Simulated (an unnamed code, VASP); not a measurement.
# Two plane-wave programs on TiTe

```
Ti Te
1.0
     0.00000    3.18225    3.18225
     3.18225    0.00000    3.18225
     3.18225    3.18225    0.00000
Ti Te
1 1
Cartesian
  0.0000 0.0000 0.0000
  1.5911 1.5911 1.5911
```

Alike in both runs: task single point; functional PBE; k mesh 6 × 6 × 6; occupations gaussian, width 0.0638 eV; collinear spin; Hubbard terms Ti d U = 6.27 eV.

|  | VASP | unnamed code |
| --- | --- | --- |
| version | VASP 6.6.1 | unnamed code |
| potentials or method | VASP PAW PBE potentials, release 64 (Ti_sv, Te), cutoff 500 eV | PAW plane waves |
| valence electrons in the cell | 18 | 28 |

The unnamed code gave:

```
gap on the k mesh at the Fermi level (eV)                     : 2.63
pressure (GPa)                                                : 9.9
net moment per atom (μB)                                      : 1.00
size of the moment on the site where the two differ most (μB) : 1.67
```

Problem. Which values does VASP return?

Solution. gap on the k mesh at the Fermi level (eV): 1.63; pressure (GPa): 9.0; net moment per atom (μB): 1.00; size of the moment on the site where the two differ most (μB): 1.73.

Site moments also hang on the region over which each program counts them. The programs project onto different local orbitals, so the same U acts differently, and such runs can settle in different states. VASP's potentials hold 18 valence electrons a cell and the unnamed code's 28, so a difference there can come from the potentials and not from the codes. The unnamed code's warnings: stability check not made.

Spin-orbit coupling is off throughout.
